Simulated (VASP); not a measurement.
Mn: single point with r2SCAN

Crystal: Mn.

```
Mn
1.0
     0.00000    2.38043    2.38043
     2.38043    0.00000    2.38043
     2.38043    2.38043    0.00000
Mn
2
Direct
  0.12500 0.12500 0.12500
  0.87500 0.87500 0.87500
```

This cell differs from its parent crystal: volume scaled by 0.92.

```json
{
  "Program": "VASP 6.6.1",
  "Task": "single point",
  "Functional": "r2SCAN",
  "Potentials or basis": "VASP PAW PBE potentials, release 64 (Mn_pv)",
  "Cutoff": "520 eV",
  "k mesh": "13 × 13 × 13",
  "Occupations": "fermi-dirac, width 0.1 eV",
  "Spin": "no spin polarisation"
}
```

| Property | Result |
| --- | --- |
| Pressure | 17.7 GPa |
| Band gap on the k mesh | zero (band 13 reaches 7.81 eV, above the bottom of band 14 at 7.16 eV) |

Levels at points of the mesh, in eV from the Fermi level:
```
           k point  band 11  band 12  band 13  band 14  band 15  band 16
(0.00, 0.00, 0.00)    -2.13    -2.13     0.51     0.51     0.51     2.82
```

Run time: 7.6 min on 1 thread of AMD EPYC 7R13, with other jobs on the host, peak memory 0.15 GiB.

Caveat: the PAW data sets were made with another functional, which shifts forces and pressure a little; the run has no spin polarisation. Spin polarisation is off, so any magnetic state and its effect on volume and gap are missing.
